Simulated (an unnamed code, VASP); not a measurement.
Si12CO: VASP beside the unnamed code

The input INCAR:

```
PREC = Accurate
ENCUT = 520
EDIFF = 1E-6
ISMEAR = 0
SIGMA = 0.05
LREAL = False
LASPH = True
NELM = 120
ALGO = Normal
ISIF = 2
LWAVE = False
LCHARG = True
LDIPOL = True
IDIPOL = 3
DIPOL = 0.5 0.5 0.294
GGA = PE
LELF = True
LVHAR = True
LVACPOTAV = True
NBANDS = 42
GGA_COMPAT = False
NELMDL = -8
```

File KPOINTS:

```
regular mesh
0
Gamma
  4 5 1
```

Contents of POSCAR:

```
Si12CO
1.0
    7.7350711403      0.0000000000      0.0000000000
    0.0000000000      5.4695212563      0.0000000000
    0.0000000000      0.0000000000     21.7238421161
Si C O
12 1 1
Direct
    0.2500000000      0.0000000000      0.1841294914
    0.7500000000      0.0000000000      0.1841294914
    0.0000000000      0.2500000000      0.1841294914
    0.5000000000      0.2500000000      0.1841294914
    0.0000000000      0.5024402206      0.2710384099
    0.5000000000      0.5024402206      0.2710384099
    0.2500000000      0.7475597794      0.2710384099
    0.7500000000      0.7475597794      0.2710384099
    0.2500000000      0.0098635024      0.3555467801
    0.7500000000      0.0098635024      0.3555467801
    0.0000000000      0.2401364976      0.3555467801
    0.5000000000      0.2401364976      0.3555467801
    0.0000000000      0.0098635024      0.4222937207
   -0.1179584067     -0.0669900293      0.4489924970
```

Input for the unnamed code:

```yaml
crystal:
  lattice:
    - [7.7350711403, 0.0, 0.0]
    - [0.0, 5.4695212563, 0.0]
    - [0.0, 0.0, 21.7238421161]
  atoms:
    - { symbol: Si, position: [0.25, 0.0, 0.1841294914] }
    - { symbol: Si, position: [0.75, 0.0, 0.1841294914] }
    - { symbol: Si, position: [0.0, 0.25, 0.1841294914] }
    - { symbol: Si, position: [0.5, 0.25, 0.1841294914] }
    - { symbol: Si, position: [0.0, 0.5024402206, 0.2710384099] }
    - { symbol: Si, position: [0.5, 0.5024402206, 0.2710384099] }
    - { symbol: Si, position: [0.25, 0.7475597794, 0.2710384099] }
    - { symbol: Si, position: [0.75, 0.7475597794, 0.2710384099] }
    - { symbol: Si, position: [0.25, 0.0098635024, 0.3555467801] }
    - { symbol: Si, position: [0.75, 0.0098635024, 0.3555467801] }
    - { symbol: Si, position: [0.0, 0.2401364976, 0.3555467801] }
    - { symbol: Si, position: [0.5, 0.2401364976, 0.3555467801] }
    - { symbol: C, position: [0.0, 0.0098635024, 0.4222937207] }
    - { symbol: O, position: [-0.1179584067, -0.0669900293, 0.448992497] }
basis:
  ecutwfc: 420
kpoints:
  mp_grid: { grid: [4, 5, 1] }
hamiltonian:
  xc: pbe
  pseudopotentials: { kind: paw, paw: { folder: soft_1 } }
scf:
  occupations: { method: gaussian, width: 0.05 }
output:
  forces: true
  eigenvalues: true
efield:
  axis: 3
  dipole_correction: true
  ramp_width: 0.04
```

Alike in both runs: task single point; functional PBE; k mesh 4 × 5 × 1; occupations gaussian, width 0.05 eV; no spin polarisation.

```csv
,VASP,unnamed code
version,VASP 6.6.1,unnamed code
potentials or method,"VASP PAW PBE potentials, release 64 (Si, C, O)","scalar-relativistic, plane waves, PAW"
plane-wave cutoff (eV),520,420
valence electrons in the cell,58,58
```

VASP gave:

* gap on the k mesh at the Fermi level (eV): none
* rms of the force components (eV/Å): 1.107
* work function, face that differs most (eV): 4.80

What did the unnamed code give for the same quantities?

gap on the k mesh at the Fermi level (eV): none; rms of the force components (eV/Å): 0.951; work function, face that differs most (eV): 4.78.

Atom by atom the forces differ by 0.177 eV/Å (rms over components). A gap of «none» marks a metal or a gap that the smearing closes. With one functional, cell and mesh, what is left measures potentials, basis and numerics.

Noted on VASP's run: the standard files for N, O and F lose accuracy on very short bonds.

Cost of the runs:

- unnamed code: 23 s of wall time on 1 thread of an AMD EPYC 9R45 (Zen 5), started by `dft run input.yaml --threads 1 --pin off --max-ram 3072MiB --backend cpu --events-out ev --progress --plain --runs-dir out`.

Each run was timed once on a host shared with other jobs, which can slow it. A time includes anything else that the run computed. The unnamed code was a development build. These times show the scale of the cost.
